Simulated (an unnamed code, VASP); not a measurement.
# CaF2: VASP beside the unnamed code

INCAR

```
SYSTEM = CaF2
ALGO     = Normal         ! electronic algorithm
EDIFF    = 1E-6           ! SCF threshold, eV
ENCUT    = 600            ! plane-wave cutoff, eV
GGA      = PE             ! functional
GGA_COMPAT= .FALSE.      
ISIF     = 2              ! what is computed and relaxed
ISMEAR   = 0              ! smearing method
LASPH    = .TRUE.         ! aspherical terms in the spheres
LCHARG   = .FALSE.        ! write CHGCAR
LREAL    = .FALSE.        ! projectors in reciprocal space
LWAVE    = .FALSE.        ! write WAVECAR
NBANDS   = 19             ! bands
NELM     = 120            ! most SCF steps
PREC     = Accurate       ! precision mode
SIGMA    = 0.01           ! smearing width, eV
```

The input KPOINTS:

```
k-points
0
G
  6 6 6
  0 0 0
```

The input POSCAR:

```
CaF2
1.0
    0.0000000000      2.7270904668      2.7270904668
    2.7270904668      0.0000000000      2.7270904668
    2.7270904668      2.7270904668      0.0000000000
Ca F
1 2
Direct
    0.0000000000      0.0000000000      0.0000000000
    0.2500000000      0.2500000000      0.2500000000
    0.7500000000      0.7500000000      0.7500000000
```

Input for the unnamed code:

```yaml
crystal:
  lattice:
    - [0.0, 2.7270904668, 2.7270904668]
    - [2.7270904668, 0.0, 2.7270904668]
    - [2.7270904668, 2.7270904668, 0.0]
  atoms:
    - { symbol: Ca, position: [0.0, 0.0, 0.0] }
    - { symbol: F, position: [0.25, 0.25, 0.25] }
    - { symbol: F, position: [0.75, 0.75, 0.75] }
kpoints:
  mp_grid: { grid: [6, 6, 6] }
hamiltonian:
  xc: pbe
scf:
  occupations: { method: fixed }
  n_extra_bands: 4
output:
  forces: true
  stress: true
  eigenvalues: true
```

Alike in both runs: task single point; functional PBE; k mesh 6 × 6 × 6; no spin polarisation.

```csv
,VASP,unnamed code
version,VASP 6.6.1,unnamed code
potentials or method,"VASP PAW PBE potentials, release 64 (Ca_sv, F)","plane waves, PAW"
plane-wave cutoff (eV),600,420
occupations,"gaussian, width 0.01 eV",fixed
valence electrons in the cell,24,24
```

|  | VASP | unnamed code | unnamed code less VASP |
| --- | --- | --- | --- |
| gap on the k mesh at the Fermi level (eV) | 7.31 | 7.33 | +0.021 |
| pressure (GPa) | 2.8 | 2.6 | -0.23 |

How long it took:

- unnamed code: 0.8 s of wall time on 2 threads of an Intel Xeon Platinum 8259CL (Skylake/Cascade Lake), started by `dft run input.yaml --threads 2 --pin off --max-ram 3686MiB --backend cpu --events-out ev --progress --plain --runs-dir out`.

Each time is that of a single run on a shared host, so it is rough. A time includes anything else that the run computed. The unnamed code was a development build.
